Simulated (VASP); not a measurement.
# Dy3TaF2 (P-6m2) in VASP: further runs, part 2 of 2

VASP 6.6.1. Earlier steps stand in the parts before.

**3. Single point, PBE**

This run uses another cell than the first one, of 23.58 Å³/atom.

Input file INCAR:

```
PREC = Accurate
ENCUT = 600
EDIFF = 1E-6
ISMEAR = 0
SIGMA = 0.1
LREAL = False
LASPH = True
NELM = 200
ALGO = Normal
ISIF = 2
LWAVE = False
LCHARG = False
GGA = PE
NBANDS = 35
GGA_COMPAT = False
LMAXMIX = 6
```

Input file KPOINTS:

```
regular mesh
0
Gamma
  6 6 4
```

Input file POSCAR:

```
Dy3TaF2
1.0
    5.2591329927      0.0000000000      0.0000000000
   -2.6295664964      4.5545427736      0.0000000000
    0.0000000000      0.0000000000      5.9054666855
Dy Ta F
3 1 2
Direct
    0.6666666667      0.3333333333      0.5000000000
    0.0000000000      0.0000000000      0.0000000000
    0.0000000000      0.0000000000      0.5000000000
    0.6666666667      0.3333333333      0.0000000000
    0.3333333333      0.6666666667      0.2804171300
    0.3333333333      0.6666666667      0.7195828700
```

Potentials or basis: VASP PAW PBE potentials, release 64 (Dy_3, Ta_pv, F), 4f in core.

Run with:

```console
$ cat potpaw_PBE.64/Dy_3/POTCAR potpaw_PBE.64/Ta_pv/POTCAR potpaw_PBE.64/F/POTCAR > POTCAR
$ mpirun -np 1 vasp_std > vasp.out
```

OUTCAR:

```text
PREC = Accurate
   ENCUT = 600
   EDIFF = 1E-6
   ISMEAR = 0
   LREAL = False
   LASPH = True
   NELM = 200
   ISIF = 2
   GGA = PE

 ion  position               nearest neighbor table
   1  0.667  0.333  0.500-   4 2.95   4 2.95   3 3.04   3 3.04   3 3.04
   2  0.000  0.000  0.000-   3 2.95   3 2.95   4 3.04   4 3.04   4 3.04
   3  0.000  0.000  0.500-   2 2.95   2 2.95   1 3.04   1 3.04   1 3.04
   4  0.667  0.333  0.000-   1 2.95   1 2.95   2 3.04   2 3.04   2 3.04
   5  0.333  0.667  0.280-
   6  0.333  0.667  0.720-

  LATTYP: Found a hexagonal cell.
 ALAT       =     5.2591329927
 C/A-ratio  =     1.1228973851

  Lattice vectors:

 A1 = (   5.2591329927,   0.0000000000,   0.0000000000)
 A2 = (  -2.6295664964,   4.5545427736,   0.0000000000)
 A3 = (   0.0000000000,   0.0000000000,   5.9054666855)

Analysis of symmetry for initial positions (statically):
=====================================================================
 Subroutine PRICEL returns:
 Original cell was already a primitive cell.

 Routine SETGRP: Setting up the symmetry group for a
[... 175 lines left out ...]
 val. band max:        2.3567364526   @ k =   0.1667   0.0000   0.2500
 cond. band min:       2.3764806743   @ k =   0.3333   0.1667   0.0000
 fundamental gap:      0.0197442217
 Fermi energy:         2.3584722007

 k-point     1 :       0.0000    0.0000    0.0000
  band No.  band energies     occupation
      1     -32.1468      2.00000
      2     -32.1468      2.00000
      3     -31.9647      2.00000
      4     -21.9709      2.00000
      5     -21.8619      2.00000
      6     -21.8619      2.00000
[... 787 lines left out ...]
     34       4.8259      0.00000
     35       5.3772      0.00000

------------------------ aborting loop because EDIFF is reached ----------------------------------------

  FORCE on cell =-STRESS in cart. coord.  units (eV):
  Direction    XX          YY          ZZ          XY          YZ          ZX
  --------------------------------------------------------------------------------------
  -------------------------------------------------------------------------------------
  Total        0.0807831      0.0807831      0.2426405     -0.0000000      0.0000000      0.0000000
  in kB        0.9149932      0.9149932      2.7482785     -0.0000000      0.0000000      0.0000000
  external PRESSURE =       1.5260883 kB  Pullay stress =       0.0000000 kB

 VOLUME and BASIS-vectors are now :
 -----------------------------------------------------------------------------
  energy-cutoff  :      600.00
  volume of cell :      141.45
      direct lattice vectors                 reciprocal lattice vectors
     5.259132993  0.000000000  0.000000000     0.190145410  0.109780504  0.000000000
    -2.629566496  4.554542774  0.000000000     0.000000000  0.219561007  0.000000000
     0.000000000  0.000000000  5.905466686     0.000000000  0.000000000  0.169334627

 POSITION                                       TOTAL-FORCE (eV/Angst)
 -----------------------------------------------------------------------------------
      2.62957      1.51818      2.95273         0.000000     -0.000000      0.000000
      0.00000      0.00000      0.00000        -0.000000     -0.000000      0.000000
      0.00000      0.00000      2.95273        -0.000000     -0.000000      0.000000
      2.62957      1.51818      0.00000        -0.000000     -0.000000      0.000000
     -0.00000      3.03636      1.65599        -0.000000      0.000000      0.007438
     -0.00000      3.03636      4.24947        -0.000000      0.000000     -0.007438
 -----------------------------------------------------------------------------------
    total drift:                                0.000001     -0.000001     -0.000000

  FREE ENERGIE OF THE ION-ELECTRON SYSTEM (eV)
  ---------------------------------------------------
  free  energy   TOTEN  =       -27.3652172331 eV

  energy  without entropy=      -27.3147438278  energy(sigma->0) =      -27.33998053
```

OSZICAR:

```text
N       E                     dE             d eps       ncg     rms          rms(c)
DAV:   1     0.474349506857E+03    0.47435E+03   -0.26350E+04  1494   0.155E+03
DAV:   2     0.379562641758E+02   -0.43639E+03   -0.42504E+03  1470   0.495E+02
DAV:   3    -0.265200824214E+02   -0.64476E+02   -0.61741E+02  2286   0.118E+02
DAV:   4    -0.302741183397E+02   -0.37540E+01   -0.36632E+01  1988   0.269E+01
DAV:   5    -0.304313119299E+02   -0.15719E+00   -0.15586E+00  2086   0.544E+00    0.266E+01
DAV:   6    -0.304916516539E+02   -0.60340E-01   -0.42826E+01  1916   0.199E+01    0.162E+01
DAV:   7    -0.282075037196E+02    0.22841E+01   -0.37915E+01  2195   0.166E+01    0.145E+01
DAV:   8    -0.275681920157E+02    0.63931E+00   -0.65090E+00  2088   0.756E+00    0.713E+00
DAV:   9    -0.273763848466E+02    0.19181E+00   -0.13199E+00  2260   0.556E+00    0.129E+00
DAV:  10    -0.273665432273E+02    0.98416E-02   -0.14944E-01  1961   0.161E+00    0.678E-01
DAV:  11    -0.273653748437E+02    0.11684E-02   -0.12644E-02  2137   0.639E-01    0.300E-01
DAV:  12    -0.273653598091E+02    0.15035E-04   -0.41825E-03  2012   0.331E-01    0.116E-01
DAV:  13    -0.273652412099E+02    0.11860E-03   -0.11598E-03  2148   0.125E-01    0.462E-02
DAV:  14    -0.273652197365E+02    0.21473E-04   -0.17110E-04  2228   0.508E-02    0.259E-02
DAV:  15    -0.273652207967E+02   -0.10602E-05   -0.10151E-04  2172   0.375E-02    0.165E-02
DAV:  16    -0.273652173418E+02    0.34549E-05   -0.20728E-05  2142   0.176E-02    0.473E-03
DAV:  17    -0.273652172331E+02    0.10878E-06   -0.15968E-06  1060   0.634E-03
   1 F= -.27365217E+02 E0= -.27339981E+02  d E =-.504734E-01
```

stdout:

```text
POSCAR found type information on POSCAR DyTaF
 POSCAR found :  3 types and       6 ions
 scaLAPACK will be used
 LDA part: xc-table for (Slater+PW92), standard interpolation
 POSCAR, INCAR and KPOINTS ok, starting setup
 FFT: planning ... GRIDC
 FFT: planning ... GRID_SOFT
 FFT: planning ... GRID
 WAVECAR not read
 entering main loop
```

Wall time 84 s (1 thread of Intel Xeon 6975P-C (Granite Rapids), shared host); peak memory 0.34 GiB.

Results:

```
Free energy            : -27.3652 eV
Pressure               : 0.2 GPa
Largest force          : 0.007 eV/Å
Band gap on the k mesh : zero (bands 26 and 27 overlap by 0.51 eV)
```

Forces in eV/Å, atoms in the order of the input:
```
Dy   0.000  0.000  0.000
Dy   0.000  0.000  0.000
Dy   0.000  0.000  0.000
Ta   0.000  0.000  0.000
F    0.000  0.000  0.007
F    0.000  0.000 -0.007
```

Caveat: spin-orbit coupling is left out, which moves the levels of the heavy elements; the 4f electrons are frozen in the core, so they carry no moment and show no levels; the run has no spin polarisation.
